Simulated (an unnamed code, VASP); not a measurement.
Given: the input of a run of VASP 6.6.1 on ZrN.

INCAR

```
SYSTEM = ZrN
PREC = Accurate
ENCUT = 600
EDIFF = 1E-6
ISMEAR = 0
SIGMA = 0.1
LREAL = .False.
LASPH = .True.
NELM = 120
ALGO = Normal
ISIF = 2
LWAVE = .False.
LCHARG = .False.
GGA = PS
NBANDS = 16
GGA_COMPAT = .False.
```

File KPOINTS:

```
regular mesh
0
Gamma
  10 10 10
  0 0 0
```

Contents of POSCAR:

```
ZrN
1.0
    0.0000000000      2.3000000000      2.3000000000
    2.3000000000      0.0000000000      2.3000000000
    2.3000000000      2.3000000000      0.0000000000
Zr N
1 1
Direct
    0.5000000000      0.5000000000      0.5000000000
    0.0000000000      0.0000000000      0.0000000000
```

Potentials or basis: VASP PAW PBE potentials, release 64 (Zr_sv, N).

Launch:

```bash
$ cat potpaw_PBE.64/Zr_sv/POTCAR potpaw_PBE.64/N/POTCAR > POTCAR
$ mpirun -np 1 vasp_std > vasp.out
```

Set up the same calculation for the unnamed code. Potentials there: all-electron LAPW, scalar-relativistic.

As run (the cutoff follows the program's own potentials):

File input.yaml:

```yaml
crystal:
  lattice:
    - [0.0, 2.3, 2.3]
    - [2.3, 0.0, 2.3]
    - [2.3, 2.3, 0.0]
  atoms:
    - { symbol: Zr, position: [0.5, 0.5, 0.5] }
    - { symbol: "N", position: [0.0, 0.0, 0.0] }
kpoints:
  mp_grid: { grid: [10, 10, 10] }
scf:
  occupations: { method: gaussian, width: 0.1 }
hamiltonian:
  xc: pbesol
  pseudopotentials: { kind: all_electron, lapw: { basis_error: 0.001 } }
output:
  forces: true
  stress: true
  eigenvalues: true
```

Potentials or basis: all-electron LAPW, scalar-relativistic.

Command:

```bash
$ dft run input.yaml --threads 1 --pin off --max-ram 3072MiB --backend cpu --events-out ev --progress --plain --runs-dir out
```

Both were run:

|  | VASP | unnamed code | unnamed code less VASP |
| --- | --- | --- | --- |
| gap on the k mesh at the Fermi level (eV) | none | none | - |
| pressure (GPa) | -7.6 | -7.8 | -0.19 |

VASP's potentials were made for PBE, not for PBEsol. A gap of «none» marks a metal or a gap that the smearing closes. The unnamed code ran all-electron here, and VASP with PAW potentials.

Run times:

|  | VASP | unnamed code |
| --- | --- | --- |
| wall time | not given | 8.6 s |
| run on | 1 core | 1 thread |
| processor | AMD EPYC 9R45 (Zen 5) | Intel Xeon Platinum 8259CL (Skylake/Cascade Lake) |
| launch command | `mpirun -np 1 vasp_std > vasp.out` | `dft run input.yaml --threads 1 --pin off --max-ram 3072MiB --backend cpu --events-out ev --progress --plain --runs-dir out` |

Each run was timed once on a shared host, so it is rough. A run may also have computed things that aren't shown. The unnamed code was a development build. These times show the scale of the cost.
